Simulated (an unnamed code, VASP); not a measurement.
Li in VASP and in the unnamed code

```
Li
1.0
     0.00000    2.23503    2.26806
     2.23503    0.00000    2.26806
     2.23503    2.23503    0.00000
Li
1
Direct
  0.00000 0.00000 0.00000
```

Change from the starting cell: strain +0.015 along x and y, +0.030 along z, atoms carried along.

Alike in both runs: task single point; functional r2SCAN; k mesh 18 × 18 × 18; occupations gaussian, width 0.15 eV; no spin polarisation.

|  | VASP | unnamed code |
| --- | --- | --- |
| version | VASP 6.6.1 | unnamed code |
| potentials or method | VASP PAW PBE potentials, release 64 (Li_sv) | scalar-relativistic, plane waves, PAW |
| plane-wave cutoff (eV) | 830 | 500 |
| valence electrons in the cell | 3 | 3 |

|  | VASP | unnamed code | unnamed code less VASP |
| --- | --- | --- | --- |
| gap on the k mesh at the Fermi level (eV) | none | none | - |
| pressure (GPa) | -1.0 | -0.9 | +0.13 |

VASP's potentials were made for PBE, not for r2SCAN. A gap of «none» marks a metal or a gap that the smearing closes.

How long it took:

|  | VASP | unnamed code |
| --- | --- | --- |
| wall time | not given | 8.4 s |
| run on | 1 core | 1 thread |
| processor | virtual AMD Turin | Arm Neoverse V1 |
| launch command | `mpirun -np 1 vasp_std > vasp.out` | `dft run input.yaml --threads 1 --pin off --max-ram 2560MiB --backend cpu --events-out ev --progress --plain --runs-dir out` |

Each run was timed once on a host shared with other jobs, which can slow it. A time includes anything else that the run computed. The unnamed code was a development build.
